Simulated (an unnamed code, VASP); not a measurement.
**One calculation of B3As4, two programs**

Contents of INCAR:

```
PREC = Accurate
ENCUT = 600
EDIFF = 1E-6
ISMEAR = 0
SIGMA = 0.2
LREAL = False
LASPH = True
NELM = 100
ALGO = Normal
ISIF = 3
LWAVE = False
LCHARG = False
GGA = PE
IBRION = 2
NSW = 36
EDIFFG = -0.08
```

File KPOINTS:

```
regular mesh
0
Gamma
  4 4 4
```

Contents of POSCAR:

```
B3As4
1.0
    5.5474791400      0.0000000000      0.0000000000
   -2.7737395700      4.8042578600      0.0000000000
    0.0000000000      0.0000000000      4.4934887600
B As
3 4
Direct
    0.6666666700      0.3333333300      0.6877602400
    0.6666666700      0.3333333300      0.3122397600
    0.6666666700      0.3333333300      0.0000000000
    0.8677418100      0.1322581900      0.5000000000
    0.8677418100      0.7354836100      0.5000000000
    0.2645163900      0.1322581900      0.5000000000
    0.3333333300      0.6666666700      0.0000000000
```

Input for the unnamed code:

```yaml
crystal:
  lattice:
    - [5.54747914, 0.0, 0.0]
    - [-2.77373957, 4.80425786, 0.0]
    - [0.0, 0.0, 4.49348876]
  atoms:
    - { symbol: B, position: [0.66666667, 0.33333333, 0.68776024] }
    - { symbol: B, position: [0.66666667, 0.33333333, 0.31223976] }
    - { symbol: B, position: [0.66666667, 0.33333333, 0.0] }
    - { symbol: As, position: [0.86774181, 0.13225819, 0.5] }
    - { symbol: As, position: [0.86774181, 0.73548361, 0.5] }
    - { symbol: As, position: [0.26451639, 0.13225819, 0.5] }
    - { symbol: As, position: [0.33333333, 0.66666667, 0.0] }
basis:
  ecutwfc: 420
kpoints:
  mp_grid: { grid: [4, 4, 4] }
hamiltonian:
  xc: pbe
scf:
  occupations: { method: gaussian, width: 0.2 }
  lower_state_search: "off"
output:
  forces: true
  stress: true
  eigenvalues: true
relax:
  adjacent_minimum: "off"
  f_tol: 0.08
  max_steps: 16
  cell: { stress_tol: 0.8 }
```

Alike in both runs: task relaxation of cell and atoms; functional PBE; k mesh 4 × 4 × 4; occupations gaussian, width 0.2 eV; no spin polarisation.

|  | VASP | unnamed code |
| --- | --- | --- |
| version | VASP 6.6.1 | unnamed code |
| potentials or method | VASP PAW PBE potentials, release 64 (B, As), cutoff 600 eV | scalar-relativistic, plane waves, PAW |
| valence electrons in the cell | 29 | 69 |

|  | VASP | unnamed code | unnamed code less VASP |
| --- | --- | --- | --- |
| gap on the k mesh at the Fermi level, each at its own relaxed structure (eV) | none | none | - |
| relaxed volume (Å³/atom) | 22.29 | 22.13 | -0.158 |
| relaxed cell length with the largest relative difference (Å) | 6.198 | 6.175 | -0.0228 |

A gap of «none» marks a metal or a gap that the smearing closes. VASP's potentials hold 29 valence electrons a cell and the unnamed code's 69, so a difference there can come from the potentials and not from the codes.

Noted on VASP's run: the volume moved by over 15 %.

Time and hardware:

- unnamed code: 27 s of wall time on 1 thread of an Intel Xeon Platinum 8375C (Ice Lake), started by `dft run input.yaml --threads 1 --pin off --max-ram 2560MiB --backend cpu --events-out ev --progress --plain --runs-dir out`.

Each run was timed once on a host shared with other jobs, which can slow it. The unnamed code's time covers its whole relaxation, of 7 steps. The unnamed code was a development build.
